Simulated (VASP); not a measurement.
# Au (I4/mmm) in VASP: a series of runs, part 2 of 2

VASP 6.6.1.

## (4) Single point, PBEsol (strain -0.0150 x Voigt [0, 1, 0, 0, 0, 0])

File INCAR:

```
  PREC = Accurate
  ENCUT = 520
  EDIFF = 1E-6
  ISMEAR = 0
  SIGMA = 0.15
  LREAL = F
  LASPH = T
  NELM = 100
  ALGO = Normal
  ISIF = 2
  LWAVE = F
  LCHARG = T
  GGA = PS
  LELF = T
  LVHAR = T
  NBANDS = 12
```

File KPOINTS:

```
Automatic mesh
0
Gamma
  20 20 20
```

File POSCAR:

```
Au
1.0
   -1.6572690000      1.6324099650      1.6572690000
    1.6572690000     -1.6324099650      1.6572690000
    1.6572690000      1.6324099650     -1.6572690000
Au
1
Direct
    0.0000000000      0.0000000000      0.0000000000
```

Potentials or basis: VASP PAW PBE potentials, release 64 (Au).

On the command line:

```bash
$ cat potpaw_PBE.64/Au/POTCAR > POTCAR
$ mpirun -np 1 vasp_std > vasp.out
```

OUTCAR:

```text
PREC = Accurate
   ENCUT = 520
   EDIFF = 1E-6
   ISMEAR = 0
   LREAL = F
   LASPH = T
   NELM = 100
   ISIF = 2
   GGA = PS

 ion  position               nearest neighbor table
   1  0.000  0.000  0.000-

  LATTYP: Found a body centered tetragonal cell.
 ALAT       =     3.3145380000
 C/A-ratio  =     0.9850000000

  Lattice vectors:

 A1 = (  -1.6572690000,  -1.6324099650,   1.6572690000)
 A2 = (   1.6572690000,  -1.6324099650,  -1.6572690000)
 A3 = (   1.6572690000,   1.6324099650,   1.6572690000)

Analysis of symmetry for initial positions (statically):
=====================================================================
 Subroutine PRICEL returns:
 Original cell was already a primitive cell.

 Routine SETGRP: Setting up the symmetry group for a
 body centered tetragonal supercell.

 Subroutine GETGRP returns: Found 16 space group operations
 (whereof 16 operations were pure point group operations)
 out of a pool of 16 trial point group operations.

The static configuration has the point symmetry D_4h.

Analysis of symmetry for dynamics (positions and initial velocities):
=====================================================================
 Subroutine PRICEL returns:
 Original cell was already a primitive cell.

 Routine SETGRP: Setting up the symmetry group for a
 body centered tetragonal supercell.

 Subroutine GETGRP returns: Found 16 space group operations
 (whereof 16 operations were pure point group operations)
 out of a pool of 16 trial point group operations.

The dynamic configuration has the point symmetry D_4h.

 Subroutine INISYM returns: Found 16 space group operations
 (whereof 16 operations are pure point group operations),
 and found     1 'primitive' translations

----------------------------------------------------------------------------------------

                                     Primitive cell

  volume of cell :      17.9339

  direct lattice vectors                    reciprocal lattice vectors
    -1.657269000  1.632409965  1.657269000     0.000000000  0.306295606  0.301701172
     1.657269000 -1.632409965  1.657269000     0.301701172  0.000000000  0.301701172
     1.657269000  1.632409965 -1.657269000     0.301701172  0.306295606  0.000000000

  length of vectors
     2.856193861  2.856193861  2.856193861     0.429930920  0.426669890  0.429930920

  position of ions in fractional coordinates (direct lattice)
     0.000000000  0.000000000  0.000000000

  ion indices of the primitive-cell ions
   primitive index   ion index
                 1           1

----------------------------------------------------------------------------------------

 KPOINTS: Automatic mesh

Automatic generation of k-mesh.
 Grid dimensions read from file:
 generate k-points for:   20   20   20

 Generating k-lattice:

  Cartesian coordinates                     Fractional coordinates (reciprocal lattice)
     0.000000000  0.015314780  0.015085059     0.050000000  0.000000000  0.000000000
     0.015085059  0.000000000  0.015085059     0.000000000  0.050000000  0.000000000
     0.015085059  0.015314780  0.000000000     0.000000000  0.000000000  0.050000000

  Length of vectors
     0.021496546  0.021333494  0.021496546

  Shift w.r.t. Gamma in fractional coordinates (k-lattice)
     0.000000000  0.000000000  0.000000000

 Subroutine IBZKPT returns following result:
 ===========================================

 Found    641 irreducible k-points:

 Following reciprocal coordinates:
            Coordinates               Weight
  0.000000  0.000000  0.000000      1.000000
  0.050000 -0.000000  0.000000      8.000000
  0.100000 -0.000000  0.000000      8.000000
  0.150000  0.000000  0.000000      8.000000
  0.200000 -0.000000  0.000000      8.000000
  0.250000  0.000000  0.000000      8.000000
[... 16 lines left out ...]
 -0.450000  0.050000 -0.000000     16.000000
 -0.400000  0.050000  0.000000     16.000000
 [... further k-points ...]
   k-points           NKPTS =    641   k-points in BZ     NKDIM =    641   number of bands    NBANDS=     12
   number of dos      NEDOS =    301   number of ions     NIONS =      1
   total plane-waves  NPLWV =  13824
   dimension x,y,z NGX =    24 NGY =   24 NGZ =   24
   dimension x,y,z NGXF=    48 NGYF=   48 NGZF=   48
   ions per type =               1
   NGX,Y,Z   is equivalent  to a cutoff of  13.97, 13.97, 13.97 a.u.
   NGXF,Y,Z  is equivalent  to a cutoff of  27.94, 27.94, 27.94 a.u.
 SYSTEM =  unknown system
   PREC   = accura    normal or accurate (medium, high low for compatibility)
   ISTART =      0    job   : 0-new  1-cont  2-samecut
   ICHARG =      2    charge: 1-file 2-atom 10-const
   ISPIN  =      1    spin polarized calculation?
   LNONCOLLINEAR =      F non collinear calculations
   LSORBIT =      F    spin-orbit coupling
   LASPH  =      T    aspherical Exc in radial PAW
   ENCUT  =  520.0 eV  38.22 Ry    6.18 a.u.   5.31  5.31  5.31*2*pi/ulx,y,z
   NELM   =    100;   NELMIN=  2; NELMDL= -5     # of ELM steps
   EDIFF  = 0.1E-05   stopping-criterion for ELM
   LREAL  =      F    real-space projection
   EDIFFG = 0.1E-04   stopping-criterion for IOM
   NSW    =      0    number of steps for IOM
   IBRION =     -1    ionic relax: 0-MD 1-quasi-New 2-CG
   NFREE  =      0    steps in history (QN), initial steepest desc. (CG)
   ISIF   =      2    stress and relaxation
   ISYM   =      2    0-nonsym 1-usesym 2-fastsym
   POTIM  = 0.5000    time-step for ionic-motion
   TEBEG  =    0.0;   TEEND  =   0.0 temperature during run
   PSTRESS=    0.0 pullay stress
   NELECT =      11.0000    total number of electrons
   NUPDOWN=      -1.0000    fix difference up-down
   EMIN   =  10.00;   EMAX   =-10.00  energy-range for DOS
   EFERMI =   0.00;   METHOD = LEGACY
   ISMEAR =     0;   SIGMA  =   0.15  broadening in eV -4-tet -1-fermi 0-gaus
   EFERMI_NEDOS =   21; number of points for ismear=-14 and -15
   IALGO  =     38    algorithm
   IMIX   =      4    mixing-type and parameters
     AMIX     =   0.40;   BMIX     =  1.00
     AMIX_MAG =   1.60;   BMIX_MAG =  1.00
  volume/ion in A,a.u.               =      17.93       121.02
  Fermi-wavevector in a.u.,A,eV,Ry     =   1.390958  2.628529 26.324060  1.934764
  Thomas-Fermi vector in A             =   2.514843
   LORBIT       =      0    0 simple, 1 ext, 2 COOP (PROOUT), +10 PAW based schemes
   GGA     = PS    functional components
   LHFCALC =     F    Hartree Fock is set to
   AEXX    =    0.0000 exact exchange contribution
   IVDW    =     0    specifies the selected vdW correction
   LEPSILON=     F    determine dielectric tensor
   LRPA    =     F    only Hartree local field effects (RPA)
 non-spin polarized calculation
 Gauss-broadening in eV      SIGMA  =   0.15
  energy-cutoff  :      520.00
  volume of cell :       17.93
 maximum number of plane-waves:       494
 NGX is ok and might be reduce to    24

 number of electron      10.9999999 magnetization

 Free energy of the ion-electron system (eV)
  ---------------------------------------------------
  ext. energy  EPLUGINS =         0.00000000
  ---------------------------------------------------
  free energy    TOTEN  =        -3.88197168 eV

  energy without entropy =       -3.87941111  energy(sigma->0) =       -3.88069140

 E-fermi :   8.4738     XC(G=0): -12.5869

 val. band max:        8.4327814514   @ k =   0.4500  -0.4500   0.1000
 cond. band min:       8.4914988202   @ k =   0.4000  -0.4000   0.2000
 fundamental gap:      0.0587173688
 Fermi energy:         8.4738499258

 k-point     1 :       0.0000    0.0000    0.0000
  band No.  band energies     occupation
      1      -0.9304      2.00000
      2       3.8022      2.00000
      3       3.8956      2.00000
      4       3.8956      2.00000
      5       5.6053      2.00000
      6       5.7141      2.00000
      7      24.8442      0.00000
      8      24.8442      0.00000
      9      25.1090      0.00000
     10      31.6847      0.00000
     11      31.6847      0.00000
     12      32.1592      0.00000
[... 331 lines left out ...]
 k-point    24 :      -0.4000    0.0500    0.0000
  band No.  band energies     occupation
      1       1.6967      2.00000
      2       2.9744      2.00000
      3       5.1790      2.00000
      4       5.6426      2.00000
      5       5.9281      2.00000
      6       6.7420      2.00000
      7      15.0946      0.00000
      8      21.3166      0.00000
      9      22.8098      0.00000
     10      28.8841      0.00000
     11      29.4006      0.00000
     12      31.7158      0.00000

 [... further k-points ...]

------------------------ aborting loop because EDIFF is reached ----------------------------------------

  FORCE on cell =-STRESS in cart. coord.  units (eV):
  Direction    XX          YY          ZZ          XY          YZ          ZX
  --------------------------------------------------------------------------------------
  -------------------------------------------------------------------------------------
  Total       -0.8759955     -0.8787014     -0.8759955     -0.0000000      0.0000000      0.0000000
  in kB      -78.2595233    -78.5012649    -78.2595233     -0.0000000      0.0000000      0.0000000
  external PRESSURE =     -78.3401038 kB  Pullay stress =       0.0000000 kB

 VOLUME and BASIS-vectors are now :
 -----------------------------------------------------------------------------
  energy-cutoff  :      520.00
  volume of cell :       17.93
      direct lattice vectors                 reciprocal lattice vectors
    -1.657269000  1.632409965  1.657269000     0.000000000  0.306295606  0.301701172
     1.657269000 -1.632409965  1.657269000     0.301701172  0.000000000  0.301701172
     1.657269000  1.632409965 -1.657269000     0.301701172  0.306295606  0.000000000

 POSITION                                       TOTAL-FORCE (eV/Angst)
 -----------------------------------------------------------------------------------
      0.00000      0.00000      0.00000         0.000000      0.000000      0.000000
 -----------------------------------------------------------------------------------
    total drift:                                0.000000      0.000000     -0.000000

  FREE ENERGIE OF THE ION-ELECTRON SYSTEM (eV)
  ---------------------------------------------------
  free  energy   TOTEN  =        -3.8819716843 eV

  energy  without entropy=       -3.8794111108  energy(sigma->0) =       -3.88069140
```

OSZICAR:

```text
N       E                     dE             d eps       ncg     rms          rms(c)
DAV:   1     0.480221520307E+02    0.48022E+02   -0.55520E+03 16128   0.812E+02
DAV:   2    -0.353364373967E+01   -0.51556E+02   -0.48602E+02 18264   0.184E+02
DAV:   3    -0.422979657643E+01   -0.69615E+00   -0.69558E+00 18200   0.206E+01
DAV:   4    -0.423207983114E+01   -0.22833E-02   -0.22832E-02 17520   0.137E+00
DAV:   5    -0.423209668480E+01   -0.16854E-04   -0.16853E-04 18032   0.113E-01    0.795E+00
DAV:   6    -0.390390652524E+01    0.32819E+00   -0.97578E-01 16484   0.768E+00    0.508E+00
DAV:   7    -0.388481488120E+01    0.19092E-01   -0.58747E-02 17828   0.188E+00    0.269E+00
DAV:   8    -0.388198495530E+01    0.28299E-02   -0.10949E-03 17136   0.297E-01    0.280E-01
DAV:   9    -0.388196824079E+01    0.16715E-04   -0.84356E-06 16844   0.239E-02    0.126E-02
DAV:  10    -0.388197171299E+01   -0.34722E-05   -0.12863E-06 17328   0.984E-03    0.367E-03
DAV:  11    -0.388197168428E+01    0.28706E-07   -0.67838E-08  8708   0.208E-03
   1 F= -.38819717E+01 E0= -.38806914E+01  d E =-.256057E-02
```

stdout:

```text
POSCAR found type information on POSCAR Au
 POSCAR found :  1 types and       1 ions
 scaLAPACK will be used
 -----------------------------------------------------------------------------
|                                                                             |
|                                                                             |
|     You enforced a specific xc type in the INCAR file but a different       |
|     I HOPE YOU KNOW WHAT YOU ARE DOING!                                     |
|                                                                             |
 -----------------------------------------------------------------------------

 LDA part: xc-table for (Slater+PW92), standard interpolation
 POSCAR, INCAR and KPOINTS ok, starting setup
 FFT: planning ... GRIDC
 FFT: planning ... GRID_SOFT
 FFT: planning ... GRID
 WAVECAR not read
 entering main loop
```

Wall time 29 s (1 thread of Intel Xeon 6975P-C (Granite Rapids), shared host); peak memory 0.25 GiB.

Results:

```yaml
Free_energy: -3.8820 eV
Pressure: -7.8 GPa
Band_gap_on_the_k_mesh: zero (an odd number of electrons rules out a gap without spin polarisation)
```

Levels at points of the mesh, in eV from the Fermi level:
```tsv
k point	band 3	band 4	band 5	band 6	band 7	band 8	band 9	band 10
(0.00, 0.00, 0.00)	-4.58	-4.58	-2.87	-2.76	16.37	16.37	16.64	23.21
(0.50, 0.00, 0.00)	-2.93	-2.60	-1.40	-0.47	3.28	12.22	13.39	20.90
(0.00, 0.50, 0.00)	-3.03	-2.66	-1.41	-0.56	3.16	12.44	13.73	21.36
(0.50, 0.50, 0.50)	-1.76	-1.76	-1.73	6.04	6.04	6.46	9.06	15.27
```

Caveat: the cell differs from its parent crystal (strain -0.0150 x Voigt [0, 1, 0, 0, 0, 0]); the cell stands under tension; the PAW data sets were made with another functional, which shifts forces and pressure a little; spin-orbit coupling is left out, which moves the levels of the heavy elements.

## (5) Single point, PBEsol (strain +0.0150 x Voigt [0, 1, 0, 0, 0, 0])

File INCAR:

```
PREC = Accurate
ENCUT = 520
EDIFF = 1E-7
ISMEAR = 0
SIGMA = 0.15
LREAL = False
LASPH = True
NELM = 60
ALGO = Fast
ISIF = 2
LWAVE = False
LCHARG = False
GGA = PS
NBANDS = 12
```

KPOINTS is that of step 4.

File POSCAR:

```
Au
1.0
   -1.6572690000      1.6821280350      1.6572690000
    1.6572690000     -1.6821280350      1.6572690000
    1.6572690000      1.6821280350     -1.6572690000
Au
1
Direct
    0.0000000000      0.0000000000      0.0000000000
```

On the command line:

```bash
$ cat potpaw_PBE.64/Au/POTCAR > POTCAR
$ mpirun -np 1 vasp_std > vasp.out
```

Run time: 39 s. Hardware: 1 thread of Intel Xeon 6975P-C (Granite Rapids), shared host; peak memory 0.26 GiB.

Results (log left out):

- Free energy: -3.8496 eV
- Pressure: -11.2 GPa
- Band gap on the k mesh: zero (an odd number of electrons rules out a gap without spin polarisation)

Levels at points of the mesh, in eV from the Fermi level:
```tsv
k point	band 2	band 3	band 4	band 5	band 6	band 7	band 8	band 9	band 10	band 11
(0.00, 0.00, 0.00)	-4.49	-4.49	-4.40	-2.80	-2.70	16.27	16.52	16.52	22.54	22.98
(0.50, 0.00, 0.00)	-5.38	-2.93	-2.59	-1.42	-0.40	3.04	12.33	13.39	20.76	21.16
(0.00, 0.50, 0.00)	-5.48	-2.82	-2.55	-1.40	-0.32	3.15	12.11	13.07	20.32	20.96
(0.50, 0.50, 0.50)	-6.15	-1.77	-1.74	-1.74	5.87	6.28	6.28	8.72	14.97	15.26
```

Caveat: the cell differs from its parent crystal (strain +0.0150 x Voigt [0, 1, 0, 0, 0, 0]); the cell stands under tension; the PAW data sets were made with another functional, which shifts forces and pressure a little; spin-orbit coupling is left out, which moves the levels of the heavy elements.

## (6) Single point, PBEsol (strain +0.0300 x Voigt [0, 1, 0, 0, 0, 0])

File INCAR:

```
PREC = Accurate
ENCUT = 520
EDIFF = 1E-6
ISMEAR = 0
SIGMA = 0.15
LREAL = F
LASPH = T
NELM = 80
ALGO = Fast
ISIF = 2
LWAVE = F
LCHARG = F
GGA = PS
NBANDS = 12
```

KPOINTS is that of step 5.

File POSCAR:

```
Au
1.0
   -1.6572690000      1.7069870700      1.6572690000
    1.6572690000     -1.7069870700      1.6572690000
    1.6572690000      1.7069870700     -1.6572690000
Au
1
Direct
    0.0000000000      0.0000000000      0.0000000000
```

Potentials or basis: VASP PAW PBE potentials, release 64 (Au).

On the command line:

```bash
$ cat potpaw_PBE.64/Au/POTCAR > POTCAR
$ mpirun -np 1 vasp_std > vasp.out
```

Wall time 37 s (1 thread of Intel Xeon 6975P-C (Granite Rapids), shared host); peak memory 0.26 GiB.

The run converged. Its results:

```yaml
Free_energy: -3.8295 eV
Pressure: -12.6 GPa
Band_gap_on_the_k_mesh: zero (an odd number of electrons rules out a gap without spin polarisation)
```

Stress tensor (GPa, compression positive):
```
-12.69   0.00   0.00
  0.00 -12.48   0.00
  0.00   0.00 -12.69
```

Levels at points of the mesh, in eV from the Fermi level:
| k point | band 4 | band 5 | band 6 | band 7 | band 8 | band 9 |
| --- | --- | --- | --- | --- | --- | --- |
| (0.00, 0.00, 0.00) | -4.28 | -2.82 | -2.63 | 16.10 | 16.58 | 16.58 |
| (0.50, 0.00, 0.00) | -2.56 | -1.44 | -0.37 | 2.93 | 12.38 | 13.40 |
| (0.00, 0.50, 0.00) | -2.49 | -1.40 | -0.21 | 3.15 | 11.95 | 12.76 |
| (0.50, 0.50, 0.50) | -1.73 | -1.73 | 5.60 | 6.40 | 6.40 | 8.52 |

Caveat: the cell differs from its parent crystal (strain +0.0300 x Voigt [0, 1, 0, 0, 0, 0]); the cell stands under tension; the PAW data sets were made with another functional, which shifts forces and pressure a little; spin-orbit coupling is left out, which moves the levels of the heavy elements.

## (7) Overview

| cell | gap on the mesh (eV) | pressure (GPa) |
| --- | --- | --- |
| a = 2.828 Å, angles 108.3, 111.9, 108.3°, 1 atom | none | -3.5 |
| a = 2.842 Å, angles 108.7, 111.1, 108.7°, 1 atom | none | -5.8 |
| a = 2.856 Å, angles 109.1, 110.3, 109.1°, 1 atom | none | -7.8 |
| a = 2.885 Å, angles 109.9, 108.7, 109.9°, 1 atom | none | -11.2 |
| a = 2.899 Å, angles 110.3, 107.9, 110.3°, 1 atom | none | -12.6 |

Alike in all rows: task single point; level PBEsol; potentials or basis VASP PAW PBE potentials, release 64 (Au); no spin polarisation; k mesh 20 × 20 × 20; cutoff (eV) 520; smearing gaussian 0.15 eV.

Caveats: the cell stands under tension; the PAW data sets were made with another functional, which shifts forces and pressure a little; spin-orbit coupling is left out, which moves the levels of the heavy elements.

Total energies depend on the potentials used, so only differences within one code and one set of settings carry meaning.

The gap in the log of VASP goes by the Fermi energy; the results here count the filled bands.